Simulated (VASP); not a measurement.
Input of a VASP 6.6.1 run:

The input INCAR:

```
SYSTEM = Cr
ALGO = Fast ; EDIFF = 1E-6
ENCUT = 520 ; GGA = PE
ISIF = 2 ; ISMEAR = 0
LASPH = .TRUE. ; LCHARG = .FALSE.
LREAL = .FALSE. ; LWAVE = .FALSE.
NBANDS = 12 ; NELM = 100
PREC = Accurate ; SIGMA = 0.15
```

The input KPOINTS:

```
k-points
0
G
  26 26 26
  0 0 0
```

Contents of POSCAR:

```
Cr
1.0
   -1.3569269018      1.3569269018      1.6283122822
    1.3569269018     -1.3569269018      1.6283122822
    1.3569269018      1.3569269018     -1.6283122822
Cr
1
Direct
    0.0000000000      0.0000000000      0.0000000000
```

Potentials or basis: VASP PAW PBE potentials, release 64 (Cr_pv).

The run is started by

```sh
$ cat potpaw_PBE.64/Cr_pv/POTCAR > POTCAR
$ mpirun -np 1 vasp_std > vasp.out
```

**Question.** Predict the band gap on the k mesh.

**Answer.** Zero (band 6 reaches 12.62 eV, above the bottom of band 7 at 9.84 eV).

**Question.** Predict the pressure.

**Answer.** -5.2 GPa.

Stress tensor (GPa, compression positive):
```
  5.84   0.00   0.00
  0.00   5.84   0.00
  0.00   0.00 -27.33
```

Caveat: the run has no spin polarisation. Spin polarisation is off, so any magnetic state and its effect on volume and gap are missing.

Timing: the PBE single point behind this took 3.2 min of wall time on one MPI rank of AMD EPYC 7R43 (Zen 3). The host was shared with other jobs.
